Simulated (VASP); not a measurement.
# Hg3Te (I4/mmm) in VASP: single point with PBE

Aim: the single point of Hg3Te with PBE.

Everything below comes from runs of VASP 6.6.1. Logs are shortened: lines on timing, memory, paths and dates and some standing lists are left out, and cuts for length are marked.

**1. The cell of the first run**

Symmetry: I4/mmm, No. 139, tetragonal system. The conventional cell has a = 4.227 Å, b = 4.227 Å, c = 13.938 Å, α = 90.00°, β = 90.00°, γ = 90.00°. Within 3.9 Å of Hg (site symmetry 4/mmm) lie 4 Te at 2.99 Å. Hg (site symmetry -4m2) has 4 Hg at 2.99 Å within 3.9 Å. Within 3.9 Å of Te (site symmetry 4/mmm) lie 4 Hg at 2.99 Å.

**2. Single point, PBE**

Input file INCAR:

```
SYSTEM = Hg3Te
ALGO = Fast ; EDIFF = 1E-7
ENCUT = 520 ; GGA = PE
ISIF = 2 ; ISMEAR = 0
LASPH = .TRUE. ; LCHARG = .FALSE.
LREAL = .FALSE. ; LWAVE = .FALSE.
NBANDS = 29 ; NELM = 100
PREC = Accurate ; SIGMA = 0.1
```

Input file KPOINTS:

```
k-points
0
G
  14 14 14
  0 0 0
```

Input file POSCAR:

```
Hg3Te
1.0
   -2.1135580057      2.1135580057      6.9692402418
    2.1135580057     -2.1135580057      6.9692402418
    2.1135580057      2.1135580057     -6.9692402418
Hg Te
3 1
Direct
    0.5000000000      0.5000000000      0.0000000000
    0.2500000000      0.7500000000      0.5000000000
    0.7500000000      0.2500000000      0.5000000000
    0.0000000000      0.0000000000      0.0000000000
```

Potentials or basis: VASP PAW PBE potentials, release 64 (Hg, Te).

Command:

```sh
cat potpaw_PBE.64/Hg/POTCAR potpaw_PBE.64/Te/POTCAR > POTCAR
mpirun -np 1 vasp_std > vasp.out
```

OUTCAR:

```text
SYSTEM = Hg3Te
   EDIFF = 1E-7
   ENCUT = 520
   GGA = PE
   ISIF = 2
   ISMEAR = 0
   LASPH = .TRUE.
   LREAL = .FALSE.
   NELM = 100
   PREC = Accurate

 ion  position               nearest neighbor table
   1  0.500  0.500  0.000-   4 2.99   4 2.99   4 2.99   4 2.99
   2  0.250  0.750  0.500-   3 2.99   3 2.99   3 2.99   3 2.99
   3  0.750  0.250  0.500-   2 2.99   2 2.99   2 2.99   2 2.99
   4  0.000  0.000  0.000-   1 2.99   1 2.99   1 2.99   1 2.99

  LATTYP: Found a body centered tetragonal cell.
 ALAT       =     4.2271160114
 C/A-ratio  =     3.2973971961

  Lattice vectors:

 A1 = (  -2.1135580057,   2.1135580057,   6.9692402418)
 A2 = (   2.1135580057,  -2.1135580057,   6.9692402418)
 A3 = (   2.1135580057,   2.1135580057,  -6.9692402418)

Analysis of symmetry for initial positions (statically):
=====================================================================
 Subroutine PRICEL returns:
 Original cell was already a primitive cell.

 Routine SETGRP: Setting up the symmetry group for a
 body centered tetragonal supercell.

 Subroutine GETGRP returns: Found 16 space group operations
 (whereof 16 operations were pure point group operations)
 out of a pool of 16 trial point group operations.

The static configuration has the point symmetry D_4h.

Analysis of symmetry for dynamics (positions and initial velocities):
=====================================================================
 Subroutine PRICEL returns:
 Original cell was already a primitive cell.

 Routine SETGRP: Setting up the symmetry group for a
 body centered tetragonal supercell.

 Subroutine GETGRP returns: Found 16 space group operations
 (whereof 16 operations were pure point group operations)
 out of a pool of 16 trial point group operations.

The dynamic configuration has the point symmetry D_4h.

 Subroutine INISYM returns: Found 16 space group operations
 (whereof 16 operations are pure point group operations),
 and found     1 'primitive' translations

----------------------------------------------------------------------------------------

                                     Primitive cell

  volume of cell :     124.5299

  direct lattice vectors                    reciprocal lattice vectors
    -2.113558006  2.113558006  6.969240242     0.000000000  0.236567910  0.071743832
     2.113558006 -2.113558006  6.969240242     0.236567910  0.000000000  0.071743832
     2.113558006  2.113558006 -6.969240242     0.236567910  0.236567910  0.000000000

  length of vectors
     7.583176408  7.583176408  7.583176408     0.247207511  0.247207511  0.334557547

  position of ions in fractional coordinates (direct lattice)
     0.500000000  0.500000000  0.000000000
     0.250000000  0.750000000  0.500000000
     0.750000000  0.250000000  0.500000000
     0.000000000  0.000000000  0.000000000

  ion indices of the primitive-cell ions
   primitive index   ion index
                 1           1
                 2           2
                 3           3
                 4           4

----------------------------------------------------------------------------------------

 KPOINTS: k-points

Automatic generation of k-mesh.
 Grid dimensions read from file:
 generate k-points for:   14   14   14

 Generating k-lattice:

  Cartesian coordinates                     Fractional coordinates (reciprocal lattice)
     0.000000000  0.016897708  0.005124559     0.071428571  0.000000000  0.000000000
     0.016897708  0.000000000  0.005124559     0.000000000  0.071428571  0.000000000
     0.016897708  0.016897708  0.000000000     0.000000000  0.000000000  0.071428571

  Length of vectors
     0.017657679  0.017657679  0.023896968

  Shift w.r.t. Gamma in fractional coordinates (k-lattice)
     0.000000000  0.000000000  0.000000000

 Subroutine IBZKPT returns following result:
 ===========================================

 Found    244 irreducible k-points:

 Following reciprocal coordinates:
            Coordinates               Weight
  0.000000  0.000000  0.000000      1.000000
  0.071429 -0.000000  0.000000      8.000000
  0.142857 -0.000000  0.000000      8.000000
  0.214286 -0.000000  0.000000      8.000000
  0.285714 -0.000000  0.000000      8.000000
  0.357143 -0.000000  0.000000      8.000000
[... 16 lines left out ...]
  0.214286  0.142857  0.000000     16.000000
  0.285714  0.142857  0.000000     16.000000
 [... further k-points ...]
   k-points           NKPTS =    244   k-points in BZ     NKDIM =    244   number of bands    NBANDS=     29
   number of dos      NEDOS =    301   number of ions     NIONS =      4
   total plane-waves  NPLWV = 175616
   dimension x,y,z NGX =    56 NGY =   56 NGZ =   56
   dimension x,y,z NGXF=   112 NGYF=  112 NGZF=  112
   ions per type =               3   1
   NGX,Y,Z   is equivalent  to a cutoff of  12.28, 12.28, 12.28 a.u.
   NGXF,Y,Z  is equivalent  to a cutoff of  24.55, 24.55, 24.55 a.u.
 SYSTEM =  Hg3Te
   PREC   = accura    normal or accurate (medium, high low for compatibility)
   ISTART =      0    job   : 0-new  1-cont  2-samecut
   ICHARG =      2    charge: 1-file 2-atom 10-const
   ISPIN  =      1    spin polarized calculation?
   LNONCOLLINEAR =      F non collinear calculations
   LSORBIT =      F    spin-orbit coupling
   LASPH  =      T    aspherical Exc in radial PAW
   ENCUT  =  520.0 eV  38.22 Ry    6.18 a.u.  14.10 14.10 14.10*2*pi/ulx,y,z
   NELM   =    100;   NELMIN=  2; NELMDL= -5     # of ELM steps
   EDIFF  = 0.1E-06   stopping-criterion for ELM
   LREAL  =      F    real-space projection
   EDIFFG = 0.1E-05   stopping-criterion for IOM
   NSW    =      0    number of steps for IOM
   IBRION =     -1    ionic relax: 0-MD 1-quasi-New 2-CG
   NFREE  =      0    steps in history (QN), initial steepest desc. (CG)
   ISIF   =      2    stress and relaxation
   ISYM   =      2    0-nonsym 1-usesym 2-fastsym
   POTIM  = 0.5000    time-step for ionic-motion
   TEBEG  =    0.0;   TEEND  =   0.0 temperature during run
   PSTRESS=    0.0 pullay stress
   NELECT =      42.0000    total number of electrons
   NUPDOWN=      -1.0000    fix difference up-down
   EMIN   =  10.00;   EMAX   =-10.00  energy-range for DOS
   EFERMI =   0.00;   METHOD = LEGACY
   ISMEAR =     0;   SIGMA  =   0.10  broadening in eV -4-tet -1-fermi 0-gaus
   EFERMI_NEDOS =   21; number of points for ismear=-14 and -15
   IALGO  =     68    algorithm
   IMIX   =      4    mixing-type and parameters
     AMIX     =   0.40;   BMIX     =  1.00
     AMIX_MAG =   1.60;   BMIX_MAG =  1.00
  volume/ion in A,a.u.               =      31.13       210.09
  Fermi-wavevector in a.u.,A,eV,Ry     =   1.139550  2.153437 17.668171  1.298574
  Thomas-Fermi vector in A             =   2.276253
   LORBIT       =      0    0 simple, 1 ext, 2 COOP (PROOUT), +10 PAW based schemes
   GGA     = PE    functional components
   LHFCALC =     F    Hartree Fock is set to
   AEXX    =    0.0000 exact exchange contribution
   IVDW    =     0    specifies the selected vdW correction
   LEPSILON=     F    determine dielectric tensor
   LRPA    =     F    only Hartree local field effects (RPA)
 non-spin polarized calculation
 RMM-DIIS sequential band-by-band and
 Gauss-broadening in eV      SIGMA  =   0.10
  energy-cutoff  :      520.00
  volume of cell :      124.53
 maximum number of plane-waves:      3376
   NGX = 29   NGY = 29   NGZ = 29

 number of electron      41.9999998 magnetization

 Free energy of the ion-electron system (eV)
  ---------------------------------------------------
  ext. energy  EPLUGINS =         0.00000000
  ---------------------------------------------------
  free energy    TOTEN  =        -3.63232557 eV

  energy without entropy =       -3.62736666  energy(sigma->0) =       -3.62984612

 E-fermi :   2.1264     XC(G=0):  -9.3568

 val. band max:        2.1105936801   @ k =   0.5000   0.5000   0.2857
 cond. band min:       2.1463823355   @ k =  -0.3571  -0.4286   0.2143
 fundamental gap:      0.0357886554
 Fermi energy:         2.1263537686

 k-point     1 :       0.0000    0.0000    0.0000
  band No.  band energies     occupation
      1      -9.2375      2.00000
      2      -5.3205      2.00000
      3      -5.3136      2.00000
      4      -5.0281      2.00000
      5      -4.6511      2.00000
      6      -4.5759      2.00000
[... 21 lines left out ...]
     28      10.5809      0.00000
     29      10.7735      0.00000

 k-point     2 :       0.0714   -0.0000    0.0000
  band No.  band energies     occupation
      1      -9.2070      2.00000
      2      -5.2902      2.00000
      3      -5.2798      2.00000
      4      -5.0050      2.00000
      5      -4.6473      2.00000
      6      -4.5988      2.00000
[... 21 lines left out ...]
     28      10.4710      0.00000
     29      10.6109      0.00000

 k-point     3 :       0.1429   -0.0000    0.0000
  band No.  band energies     occupation
      1      -9.1181      2.00000
      2      -5.2206      2.00000
      3      -5.1610      2.00000
      4      -4.9372      2.00000
      5      -4.6600      2.00000
      6      -4.6403      2.00000
[... 21 lines left out ...]
     28       9.7642      0.00000
     29      10.1471      0.00000

 k-point     4 :       0.2143   -0.0000    0.0000
  band No.  band energies     occupation
      1      -8.9797      2.00000
      2      -5.1057      2.00000
      3      -4.9757      2.00000
      4      -4.8286      2.00000
      5      -4.7426      2.00000
      6      -4.6451      2.00000
[... 597 lines left out ...]
     28       8.7032      0.00000
     29       9.9924      0.00000

 k-point    23 :       0.2143    0.1429    0.0000
  band No.  band energies     occupation
      1      -8.8926      2.00000
      2      -5.2142      2.00000
      3      -4.8395      2.00000
      4      -4.7463      2.00000
      5      -4.6520      2.00000
      6      -4.5983      2.00000
[... 21 lines left out ...]
     28       9.4793      0.00000
     29       9.8284      0.00000

 k-point    24 :       0.2857    0.1429    0.0000
  band No.  band energies     occupation
      1      -8.7491      2.00000
      2      -5.1116      2.00000
      3      -4.9044      2.00000
      4      -4.6114      2.00000
      5      -4.5959      2.00000
      6      -4.4813      2.00000
[... 21 lines left out ...]
     28       9.3710      0.00000
     29       9.5967      0.00000

 [... further k-points ...]

------------------------ aborting loop because EDIFF is reached ----------------------------------------

  FORCE on cell =-STRESS in cart. coord.  units (eV):
  Direction    XX          YY          ZZ          XY          YZ          ZX
  --------------------------------------------------------------------------------------
  -------------------------------------------------------------------------------------
  Total        0.1516133      0.1516133     -0.0116550      0.0000000      0.0000000      0.0000000
  in kB        1.9506266      1.9506266     -0.1499505      0.0000000      0.0000000      0.0000000
  external PRESSURE =       1.2504342 kB  Pullay stress =       0.0000000 kB

 VOLUME and BASIS-vectors are now :
 -----------------------------------------------------------------------------
  energy-cutoff  :      520.00
  volume of cell :      124.53
      direct lattice vectors                 reciprocal lattice vectors
    -2.113558006  2.113558006  6.969240242     0.000000000  0.236567910  0.071743832
     2.113558006 -2.113558006  6.969240242     0.236567910  0.000000000  0.071743832
     2.113558006  2.113558006 -6.969240242     0.236567910  0.236567910  0.000000000

 POSITION                                       TOTAL-FORCE (eV/Angst)
 -----------------------------------------------------------------------------------
      0.00000      0.00000      6.96924        -0.000000     -0.000000      0.000000
      2.11356      0.00000      3.48462         0.000000     -0.000000     -0.000000
      0.00000      2.11356      3.48462         0.000000      0.000000      0.000000
      0.00000      0.00000      0.00000        -0.000000     -0.000000      0.000000
 -----------------------------------------------------------------------------------
    total drift:                               -0.000000     -0.000000      0.000000

  FREE ENERGIE OF THE ION-ELECTRON SYSTEM (eV)
  ---------------------------------------------------
  free  energy   TOTEN  =        -3.6323255700 eV

  energy  without entropy=       -3.6273666630  energy(sigma->0) =       -3.62984612
```

Wall time 40 min (1 thread of AMD EPYC 7R13, shared host); peak memory 0.99 GiB.

What came out:

- Free energy: -3.6323 eV
- Pressure: 0.1 GPa
- Band gap on the k mesh: zero (bands 21 and 22 overlap by 1.85 eV)

Caveat: spin-orbit coupling is left out, which moves the levels of the heavy elements.

The gap in the log of VASP goes by the Fermi energy; the results here count the filled bands.